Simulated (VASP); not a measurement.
Crystal: Cs.

```xyz
1
Lattice="3.0190 -4.3381 0.0000 3.0190 4.3381 0.0000 -2.5749 0.0000 4.4139" Properties=species:S:1:pos:R:3 pbc="T T T"
Cs   -1.2875    0.0000    2.2069
```

Base run:

| Item | Value |
| --- | --- |
| Program | VASP 6.6.1 |
| Functional | PBE |
| Potentials or basis | VASP PAW PBE potentials, release 64 (Cs_sv) |
| Cutoff | 500 eV |
| k mesh | 4 × 4 × 4 |
| Occupations | gaussian, width 0.1 eV |
| Spin | no spin polarisation |

Its results: band gap on the k mesh zero (an odd number of electrons rules out a gap without spin polarisation); pressure 0.0 GPa.

Problem. The run is repeated on the same cell with these changes: k mesh from 4 × 4 × 4 to 2 × 2 × 2; occupations from gaussian, width 0.1 eV to tetrahedron. What comes out?

Solution. Band gap on the k mesh zero (an odd number of electrons rules out a gap without spin polarisation); pressure -0.5 GPa.

Caveats: some runs use coarse meshes; spin-orbit coupling is left out, which moves the levels of the heavy elements; tetrahedron occupations give inexact forces and stress in metals (at least some runs).

Cost: of two timed runs behind this (PBE single point), the shorter took 5.1 s of wall time and the longer 8.7 s, on one MPI rank of AMD EPYC 9R45 (Zen 5). Launch command: `mpirun -np 1 vasp_std > vasp.out`. The hosts were shared with other jobs.
